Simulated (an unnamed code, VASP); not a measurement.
## KHfO2 in VASP and in the unnamed code

File INCAR:

```
PREC = Accurate ; ENCUT = 600
EDIFF = 1E-6 ; ISMEAR = -4
SIGMA = 0.1 ; LREAL = F
LASPH = T ; NELM = 120
ALGO = Normal ; ISIF = 2
LWAVE = F ; LCHARG = F
GGA = PE ; NBANDS = 24
GGA_COMPAT = F
```

Contents of KPOINTS:

```
Automatic mesh
0
Gamma
  14 14 8
```

Contents of POSCAR:

```
KHfO2
1.0
    3.1017292364      0.0000000000      0.0000000000
    0.0000000000      3.4907296298      0.0000000000
    0.0000000000      0.0000000000      6.3056330256
K Hf O
1 1 2
Direct
    0.5000000000      0.5000000000      0.5000000000
    0.5000000000      0.0000000000      0.0000000000
    0.0000000000      0.0000000000      0.2174979403
    0.0000000000      0.0000000000      0.7825020597
```

Input for the unnamed code:

```yaml
crystal:
  lattice:
    - [3.1017292364, 0.0, 0.0]
    - [0.0, 3.4907296298, 0.0]
    - [0.0, 0.0, 6.3056330256]
  atoms:
    - { symbol: K, position: [0.5, 0.5, 0.5] }
    - { symbol: Hf, position: [0.5, 0.0, 0.0] }
    - { symbol: O, position: [0.0, 0.0, 0.2174979403] }
    - { symbol: O, position: [0.0, 0.0, 0.7825020597] }
basis:
  ecutwfc: 420
kpoints:
  mp_grid: { grid: [14, 14, 8] }
hamiltonian:
  xc: pbe
scf:
  occupations: { method: tetrahedron_uncorrected }
output:
  forces: true
  eigenvalues: true
  stress: true
```

Alike in both runs: task single point; functional PBE; k mesh 14 × 14 × 8; no spin polarisation.

```csv
,VASP,unnamed code
version,VASP 6.6.1,unnamed code
potentials or method,"VASP PAW PBE potentials, release 64 (K_sv, Hf_pv, O), cutoff 600 eV","scalar-relativistic, plane waves, PAW"
occupations,tetrahedron,tetrahedron-uncorrected
valence electrons in the cell,31,47
```

```tsv
	VASP	unnamed code	unnamed code less VASP
gap on the k mesh at the Fermi level (eV)	none	none	-
pressure (GPa)	-1.0	0.0	+1.02
traceless stress, the component that is largest in VASP (GPa)	1.12	0.26	-0.864
rms of the force components (eV/Å)	0.075	0.004	-0.0710
```

Atom by atom the forces differ by 0.078 eV/Å (rms over components). A gap of «none» marks a metal or a gap that the smearing closes. VASP's potentials hold 31 valence electrons a cell and the unnamed code's 47, so a difference there can come from the potentials and not from the codes. The unnamed code's warnings: band table not solved further.

Spin-orbit coupling is off throughout.

Run times:

|  | VASP | unnamed code |
| --- | --- | --- |
| wall time | not given | 37 s |
| run on | 1 core | 1 thread |
| processor | Intel Xeon 8259CL | Intel Xeon Platinum 8259CL (Skylake/Cascade Lake) |
| launch command | `mpirun -np 1 vasp_std > vasp.out` | `dft run input.yaml --threads 1 --pin off --max-ram 2560MiB --backend cpu --events-out ev --progress --plain --runs-dir out` |

Each time is that of a single run on a shared host, so it is rough. A run may also have computed things that aren't shown. The unnamed code was a development build.
